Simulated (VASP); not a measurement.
# Ga2H3 in VASP: notebook

Ga2H3 is run at these levels: PBE; tasks: single point, relaxation of cell and atoms.

All numbers are computed with VASP 6.6.1; they aren't measurements. Logs are shortened: lines on timing, memory, paths and dates and some standing lists are left out, and cuts for length are marked.

## (1) The cell of the first run

The structure is cubic, space group Fm-3m (No. 225). The conventional cell has a = 7.623 Å, b = 7.623 Å, c = 7.623 Å, α = 90.00°, β = 90.00°, γ = 90.00°. Within 2.5 Å of Ga (site symmetry m-3m) lie 6 H at 1.91 Å. Ga (site symmetry -43m) has 12 H at 2.70 Å and 8 Ga at 3.30 Å within 3.6 Å. Ga (site symmetry m-3m) has 6 H at 1.90 Å within 2.5 Å. H (site symmetry 4mm) has 2 Ga at 1.90 to 1.91 Å within 2.5 Å.

The cell was generated, and may not be a known phase.

## (2) Single point, PBE

Input file INCAR:

```
  PREC = Accurate
  ENCUT = 520
  EDIFF = 1E-6
  ISMEAR = 0
  SIGMA = 0.1
  LREAL = False
  LASPH = True
  NELM = 100
  ALGO = Normal
  ISIF = 2
  LWAVE = False
  LCHARG = True
  GGA = PE
  LELF = True
  LVHAR = True
  NBANDS = 40
```

Input file KPOINTS:

```
Automatic mesh
0
Gamma
  4 4 4
```

Input file POSCAR:

```
Ga2H3
1.0
    0.0000000000      3.8116084428      3.8116084428
    3.8116084428      0.0000000000      3.8116084428
    3.8116084428      3.8116084428      0.0000000000
Ga H
4 6
Direct
    0.0000000000      0.0000000000      0.0000000000
    0.7500000000      0.7500000000      0.7500000000
    0.2500000000      0.2500000000      0.2500000000
    0.5000000000      0.5000000000      0.5000000000
    0.2507094546      0.7492905454      0.7492905454
    0.7492905454      0.2507094546      0.2507094546
    0.7492905454      0.2507094546      0.7492905454
    0.2507094546      0.7492905454      0.2507094546
    0.7492905454      0.7492905454      0.2507094546
    0.2507094546      0.2507094546      0.7492905454
```

Potentials or basis: VASP PAW PBE potentials, release 64 (Ga_d, H).

Command:

```
cat potpaw_PBE.64/Ga_d/POTCAR potpaw_PBE.64/H/POTCAR > POTCAR
mpirun -np 1 vasp_std > vasp.out
```

OUTCAR:

```text
PREC = Accurate
   ENCUT = 520
   EDIFF = 1E-6
   ISMEAR = 0
   LREAL = False
   LASPH = True
   NELM = 100
   ISIF = 2
   GGA = PE

 ion  position               nearest neighbor table
   1  0.000  0.000  0.000-
   2  0.750  0.750  0.750-
   3  0.250  0.250  0.250-
   4  0.500  0.500  0.500-   5 1.90   6 1.90   7 1.90   8 1.90   9 1.90  10 1.90
   5  0.251  0.749  0.749-   4 1.90
   6  0.749  0.251  0.251-   4 1.90
   7  0.749  0.251  0.749-   4 1.90
   8  0.251  0.749  0.251-   4 1.90
   9  0.749  0.749  0.251-   4 1.90
  10  0.251  0.251  0.749-   4 1.90

  LATTYP: Found a face centered cubic cell.
 ALAT       =     7.6232168856

  Lattice vectors:

 A1 = (   0.0000000000,   3.8116084428,   3.8116084428)
 A2 = (   3.8116084428,   0.0000000000,   3.8116084428)
 A3 = (   3.8116084428,   3.8116084428,   0.0000000000)

Analysis of symmetry for initial positions (statically):
=====================================================================
 Subroutine PRICEL returns:
 Original cell was already a primitive cell.

 Routine SETGRP: Setting up the symmetry group for a
 face centered cubic supercell.

 Subroutine GETGRP returns: Found 48 space group operations
 (whereof 48 operations were pure point group operations)
 out of a pool of 48 trial point group operations.

The static configuration has the point symmetry O_h .

Analysis of symmetry for dynamics (positions and initial velocities):
=====================================================================
 Subroutine PRICEL returns:
 Original cell was already a primitive cell.

 Routine SETGRP: Setting up the symmetry group for a
 face centered cubic supercell.

 Subroutine GETGRP returns: Found 48 space group operations
 (whereof 48 operations were pure point group operations)
 out of a pool of 48 trial point group operations.

The dynamic configuration has the point symmetry O_h .

 Subroutine INISYM returns: Found 48 space group operations
 (whereof 48 operations are pure point group operations),
 and found     1 'primitive' translations

----------------------------------------------------------------------------------------

                                     Primitive cell

  volume of cell :     110.7528

  direct lattice vectors                    reciprocal lattice vectors
     0.000000000  3.811608443  3.811608443    -0.131178217  0.131178217  0.131178217
     3.811608443  0.000000000  3.811608443     0.131178217 -0.131178217  0.131178217
     3.811608443  3.811608443  0.000000000     0.131178217  0.131178217 -0.131178217

  length of vectors
     5.390428354  5.390428354  5.390428354     0.227207337  0.227207337  0.227207337

  position of ions in fractional coordinates (direct lattice)
     0.000000000  0.000000000  0.000000000
     0.750000000  0.750000000  0.750000000
     0.250000000  0.250000000  0.250000000
     0.500000000  0.500000000  0.500000000
     0.250709455  0.749290545  0.749290545
     0.749290545  0.250709455  0.250709455
     0.749290545  0.250709455  0.749290545
     0.250709455  0.749290545  0.250709455
     0.749290545  0.749290545  0.250709455
     0.250709455  0.250709455  0.749290545

  ion indices of the primitive-cell ions
   primitive index   ion index
                 1           1
                 2           2
                 3           3
                 4           4
                 5           5
                 6           6
                 7           7
                 8           8
                 9           9
                10          10

----------------------------------------------------------------------------------------

 KPOINTS: Automatic mesh

Automatic generation of k-mesh.
 Grid dimensions read from file:
 generate k-points for:    4    4    4

 Generating k-lattice:

  Cartesian coordinates                     Fractional coordinates (reciprocal lattice)
    -0.032794554  0.032794554  0.032794554     0.250000000  0.000000000  0.000000000
     0.032794554 -0.032794554  0.032794554     0.000000000  0.250000000  0.000000000
     0.032794554  0.032794554 -0.032794554     0.000000000  0.000000000  0.250000000

  Length of vectors
     0.056801834  0.056801834  0.056801834

  Shift w.r.t. Gamma in fractional coordinates (k-lattice)
     0.000000000  0.000000000  0.000000000

 Subroutine IBZKPT returns following result:
 ===========================================

 Found      8 irreducible k-points:

 Following reciprocal coordinates:
            Coordinates               Weight
  0.000000  0.000000  0.000000      1.000000
  0.250000  0.000000  0.000000      8.000000
  0.500000  0.000000  0.000000      4.000000
  0.250000  0.250000  0.000000      6.000000
  0.500000  0.250000  0.000000     24.000000
 -0.250000  0.250000  0.000000     12.000000
  0.500000  0.500000  0.000000      3.000000
 -0.250000  0.500000  0.250000      6.000000
   k-points           NKPTS =      8   k-points in BZ     NKDIM =      8   number of bands    NBANDS=     40
   number of dos      NEDOS =    301   number of ions     NIONS =     10
   total plane-waves  NPLWV =  64000
   dimension x,y,z NGX =    40 NGY =   40 NGZ =   40
   dimension x,y,z NGXF=    80 NGYF=   80 NGZF=   80
   ions per type =               4   6
   NGX,Y,Z   is equivalent  to a cutoff of  12.34, 12.34, 12.34 a.u.
   NGXF,Y,Z  is equivalent  to a cutoff of  24.67, 24.67, 24.67 a.u.
 SYSTEM =  unknown system
   PREC   = accura    normal or accurate (medium, high low for compatibility)
   ISTART =      0    job   : 0-new  1-cont  2-samecut
   ICHARG =      2    charge: 1-file 2-atom 10-const
   ISPIN  =      1    spin polarized calculation?
   LNONCOLLINEAR =      F non collinear calculations
   LSORBIT =      F    spin-orbit coupling
   LASPH  =      T    aspherical Exc in radial PAW
   ENCUT  =  520.0 eV  38.22 Ry    6.18 a.u.  10.02 10.02 10.02*2*pi/ulx,y,z
   NELM   =    100;   NELMIN=  2; NELMDL= -5     # of ELM steps
   EDIFF  = 0.1E-05   stopping-criterion for ELM
   LREAL  =      F    real-space projection
   EDIFFG = 0.1E-04   stopping-criterion for IOM
   NSW    =      0    number of steps for IOM
   IBRION =     -1    ionic relax: 0-MD 1-quasi-New 2-CG
   NFREE  =      0    steps in history (QN), initial steepest desc. (CG)
   ISIF   =      2    stress and relaxation
   ISYM   =      2    0-nonsym 1-usesym 2-fastsym
   POTIM  = 0.5000    time-step for ionic-motion
   TEBEG  =    0.0;   TEEND  =   0.0 temperature during run
   PSTRESS=    0.0 pullay stress
   NELECT =      58.0000    total number of electrons
   NUPDOWN=      -1.0000    fix difference up-down
   EMIN   =  10.00;   EMAX   =-10.00  energy-range for DOS
   EFERMI =   0.00;   METHOD = LEGACY
   ISMEAR =     0;   SIGMA  =   0.10  broadening in eV -4-tet -1-fermi 0-gaus
   EFERMI_NEDOS =   21; number of points for ismear=-14 and -15
   IALGO  =     38    algorithm
   IMIX   =      4    mixing-type and parameters
     AMIX     =   0.40;   BMIX     =  1.00
     AMIX_MAG =   1.60;   BMIX_MAG =  1.00
  volume/ion in A,a.u.               =      11.08        74.74
  Fermi-wavevector in a.u.,A,eV,Ry     =   1.319570  2.493626 23.691361  1.741266
  Thomas-Fermi vector in A             =   2.449459
   LORBIT       =      0    0 simple, 1 ext, 2 COOP (PROOUT), +10 PAW based schemes
   GGA     = PE    functional components
   LHFCALC =     F    Hartree Fock is set to
   AEXX    =    0.0000 exact exchange contribution
   IVDW    =     0    specifies the selected vdW correction
   LEPSILON=     F    determine dielectric tensor
   LRPA    =     F    only Hartree local field effects (RPA)
 non-spin polarized calculation
 Gauss-broadening in eV      SIGMA  =   0.10
  energy-cutoff  :      520.00
  volume of cell :      110.75
 maximum number of plane-waves:      2998
   NGX = 21   NGY = 21   NGZ = 21

 number of electron      57.9999939 magnetization

 Free energy of the ion-electron system (eV)
  ---------------------------------------------------
  ext. energy  EPLUGINS =         0.00000000
  ---------------------------------------------------
  free energy    TOTEN  =       -28.07660763 eV

  energy without entropy =      -28.05956372  energy(sigma->0) =      -28.06808568

 E-fermi :   4.0041     XC(G=0): -10.0707

 val. band max:        3.9903833427   @ k =   0.2500   0.0000   0.0000
 cond. band min:       4.0712958148   @ k =   0.0000   0.0000   0.0000
 fundamental gap:      0.0809124721
 Fermi energy:         4.0041018856

 k-point     1 :       0.0000    0.0000    0.0000
  band No.  band energies     occupation
      1     -11.4702      2.00000
      2     -11.4702      2.00000
      3     -11.4468      2.00000
      4     -11.4468      2.00000
      5     -11.4468      2.00000
      6     -11.4248      2.00000
[... 32 lines left out ...]
     39      12.5597      0.00000
     40      14.1324      0.00000

 k-point     2 :       0.2500    0.0000    0.0000
  band No.  band energies     occupation
      1     -11.4551      2.00000
      2     -11.4551      2.00000
      3     -11.4490      2.00000
      4     -11.4449      2.00000
      5     -11.4449      2.00000
      6     -11.4278      2.00000
[... 32 lines left out ...]
     39      13.5853      0.00000
     40      13.9795      0.00000

 k-point     3 :       0.5000    0.0000    0.0000
  band No.  band energies     occupation
      1     -11.4380      2.00000
      2     -11.4380      2.00000
      3     -11.4377      2.00000
      4     -11.4377      2.00000
      5     -11.4350      2.00000
      6     -11.4349      2.00000
[... 165 lines left out ...]
  band No.  band energies     occupation
      1     -11.4679      2.00000
      2     -11.4442      2.00000
      3     -11.4420      2.00000
      4     -11.4420      2.00000
      5     -11.4349      2.00000
      6     -11.4273      2.00000
[... 32 lines left out ...]
     39      10.3936      0.00000
     40      10.6117      0.00000

 k-point     8 :      -0.2500    0.5000    0.2500
  band No.  band energies     occupation
      1     -11.4487      2.00000
      2     -11.4486      2.00000
      3     -11.4375      2.00000
      4     -11.4375      2.00000
      5     -11.4347      2.00000
      6     -11.4347      2.00000
[... 32 lines left out ...]
     39      11.5914      0.00000
     40      11.6211      0.00000

------------------------ aborting loop because EDIFF is reached ----------------------------------------

  FORCE on cell =-STRESS in cart. coord.  units (eV):
  Direction    XX          YY          ZZ          XY          YZ          ZX
  --------------------------------------------------------------------------------------
  -------------------------------------------------------------------------------------
  Total       -0.1743287     -0.1743287     -0.1743287     -0.0000000     -0.0000000      0.0000000
  in kB       -2.5218820     -2.5218820     -2.5218820     -0.0000000     -0.0000000      0.0000000
  external PRESSURE =      -2.5218820 kB  Pullay stress =       0.0000000 kB

 VOLUME and BASIS-vectors are now :
 -----------------------------------------------------------------------------
  energy-cutoff  :      520.00
  volume of cell :      110.75
      direct lattice vectors                 reciprocal lattice vectors
     0.000000000  3.811608443  3.811608443    -0.131178217  0.131178217  0.131178217
     3.811608443  0.000000000  3.811608443     0.131178217 -0.131178217  0.131178217
     3.811608443  3.811608443  0.000000000     0.131178217  0.131178217 -0.131178217

 POSITION                                       TOTAL-FORCE (eV/Angst)
 -----------------------------------------------------------------------------------
      0.00000      0.00000      0.00000         0.000000      0.000000      0.000000
      5.71741      5.71741      5.71741        -0.000000      0.000000     -0.000000
      1.90580      1.90580      1.90580        -0.000000      0.000000     -0.000000
      3.81161      3.81161      3.81161        -0.000000     -0.000000      0.000000
      5.71200      3.81161      3.81161         0.006668      0.000000      0.000000
      1.91121      3.81161      3.81161        -0.006668      0.000000      0.000000
      3.81161      5.71200      3.81161         0.000000      0.006668      0.000000
      3.81161      1.91121      3.81161         0.000000     -0.006668      0.000000
      3.81161      3.81161      5.71200         0.000000      0.000000      0.006668
      3.81161      3.81161      1.91121         0.000000      0.000000     -0.006668
 -----------------------------------------------------------------------------------
    total drift:                               -0.000000     -0.000000      0.000000

  FREE ENERGIE OF THE ION-ELECTRON SYSTEM (eV)
  ---------------------------------------------------
  free  energy   TOTEN  =       -28.0766076328 eV

  energy  without entropy=      -28.0595637175  energy(sigma->0) =      -28.06808568
```

Run time: 24 s. Hardware: 1 thread of Intel Xeon 6975P-C (Granite Rapids), shared host; peak memory 0.24 GiB.

Results:

```
Free energy            : -28.0766 eV
Pressure               : -0.3 GPa
Largest force          : 0.007 eV/Å
Band gap on the k mesh : zero (bands 29 and 30 overlap by 2.82 eV)
```

Forces in eV/Å, atoms in the order of the input:
```
Ga   0.000  0.000  0.000
Ga   0.000  0.000  0.000
Ga   0.000  0.000  0.000
Ga   0.000  0.000  0.000
H    0.007  0.000  0.000
H   -0.007  0.000  0.000
H    0.000  0.007  0.000
H    0.000 -0.007  0.000
H    0.000  0.000  0.007
H    0.000  0.000 -0.007
```

## (3) Single point, PBE

Input file INCAR:

```
SYSTEM = Ga2H3
ALGO = Normal ; EDIFF = 1E-6
ENCUT = 520 ; GGA = PE
ISIF = 2 ; ISMEAR = 0
LASPH = .TRUE. ; LCHARG = .TRUE.
LELF = .TRUE. ; LREAL = .FALSE.
LVHAR = .TRUE. ; LWAVE = .FALSE.
NBANDS = 22 ; NELM = 100
PREC = Accurate ; SIGMA = 0.1
```

Input file KPOINTS:

```
k-points
0
G
  10 10 10
  0 0 0
```

Input file POSCAR:

```
Ga2H3
1.0
    3.8074923327      0.0000000000      0.0000000000
    0.0000000000      3.8074923327      0.0000000000
    0.0000000000      0.0000000000      3.8074923327
Ga H
2 3
Direct
    0.0000000000      0.0000000000      0.0000000000
    0.5000000000      0.5000000000      0.5000000000
    0.5000000000      0.0000000000      0.0000000000
    0.0000000000      0.5000000000      0.0000000000
    0.0000000000      0.0000000000      0.5000000000
```

Potentials or basis: VASP PAW PBE potentials, release 64 (Ga_d, H).

Command:

```
cat potpaw_PBE.64/Ga_d/POTCAR potpaw_PBE.64/H/POTCAR > POTCAR
mpirun -np 1 vasp_std > vasp.out
```

It took 21 s on 1 thread of Intel Xeon 6975P-C (Granite Rapids), shared host; peak memory 0.19 GiB.

Results (log left out):

* Free energy: -14.0589 eV
* Pressure: 0.1 GPa
* Band gap on the k mesh: zero (an odd number of electrons rules out a gap without spin polarisation)

Levels at points of the mesh, in eV from the Fermi level:
```
           k point  band 12  band 13  band 14  band 15  band 16  band 17
(0.00, 0.00, 0.00)    -2.95    -2.26    -2.26    -0.06    -0.06    -0.06
(0.50, 0.00, 0.00)    -8.38    -1.90    -1.82     2.19     2.27     2.27
(0.50, 0.50, 0.00)    -6.47    -6.47    -5.48     1.92     2.81     2.81
(0.50, 0.50, 0.50)    -5.44    -5.44    -4.79    -4.22    -0.89    -0.89
```

Caveat: an odd number of electrons without spin polarisation forces a metal; a magnetic or distorted state may lie lower.

## (4) Relaxation of cell and atoms, PBE

Input file INCAR:

```
PREC = Accurate
ENCUT = 600
EDIFF = 1E-7
ISMEAR = 0
SIGMA = 0.1
LREAL = False
LASPH = True
NELM = 80
ALGO = Normal
ISIF = 3
LWAVE = False
LCHARG = False
GGA = PE
IBRION = 2
NSW = 100
EDIFFG = -0.01
```

Input file KPOINTS:

```
regular mesh
0
Gamma
  10 10 10
```

Changes to POSCAR since step 3:

```diff
@@ -2,5 +2,5 @@
 1.0
-    3.8074923327      0.0000000000      0.0000000000
-    0.0000000000      3.8074923327      0.0000000000
-    0.0000000000      0.0000000000      3.8074923327
+    3.8116084428      0.0000000000      0.0000000000
+    0.0000000000      3.8116084428      0.0000000000
+    0.0000000000      0.0000000000      3.8116084428
 Ga H
```

Command:

```
cat potpaw_PBE.64/Ga_d/POTCAR potpaw_PBE.64/H/POTCAR > POTCAR
mpirun -np 1 vasp_std > vasp.out
```

It took 23 s on 1 thread of Intel Xeon 6975P-C (Granite Rapids), shared host; peak memory 0.2 GiB.

It converged, with:

| Item | Value |
| --- | --- |
| Free energy | -14.0594 eV |
| Pressure after relaxing | -0.1 GPa |

Final structure:
```
Ga H
1.0
     3.81161    0.00000    0.00000
     0.00000    3.81161    0.00000
     0.00000    0.00000    3.81161
Ga H
2 3
Direct
  0.00000 0.00000 0.00000
  0.50000 0.50000 0.50000
  0.50000 0.00000 0.00000
  0.00000 0.50000 0.00000
  0.00000 0.00000 0.50000
```

Levels at points of the mesh, in eV from the Fermi level:
| k point | band 12 | band 13 | band 14 | band 15 | band 16 | band 17 |
| --- | --- | --- | --- | --- | --- | --- |
| (0.00, 0.00, 0.00) | -2.96 | -2.26 | -2.26 | -0.05 | -0.05 | -0.05 |
| (0.50, 0.00, 0.00) | -8.36 | -1.90 | -1.83 | 2.18 | 2.27 | 2.27 |
| (0.50, 0.50, 0.00) | -6.46 | -6.46 | -5.47 | 1.90 | 2.80 | 2.80 |
| (0.50, 0.50, 0.50) | -5.43 | -5.43 | -4.79 | -4.22 | -0.88 | -0.88 |

Caveat: the relaxation stopped at its first step, so nothing moved; the highest band is partly filled, so the run has too few bands.

## (5) Overview

```tsv
task	cell	k mesh	cutoff (eV)	gap on the mesh (eV)	pressure (GPa)
single point	a = 5.390 Å, angles 60.0°, 10 atoms, atomic positions A	4 × 4 × 4	520	none	-0.3
single point	a = 3.807 Å, 5 atoms, atomic positions B	10 × 10 × 10	520	none	0.1
relaxation of cell and atoms	relaxed from a = 3.812 Å, 5 atoms, atomic positions B	10 × 10 × 10	600	-	-0.1
```

Alike in all rows: level PBE; potentials or basis VASP PAW PBE potentials, release 64 (Ga_d, H); no spin polarisation; smearing gaussian 0.1 eV.

Caveats: an odd number of electrons without spin polarisation forces a metal (at least some runs); a magnetic or distorted state may lie lower (at least some runs); the relaxation stopped at its first step, so nothing moved (at least some runs); the highest band is partly filled, so the run has too few bands (at least some runs).

Absolute energies hang on the potentials; compare differences alone.

The gap in the log of VASP goes by the Fermi energy; the results here count the filled bands.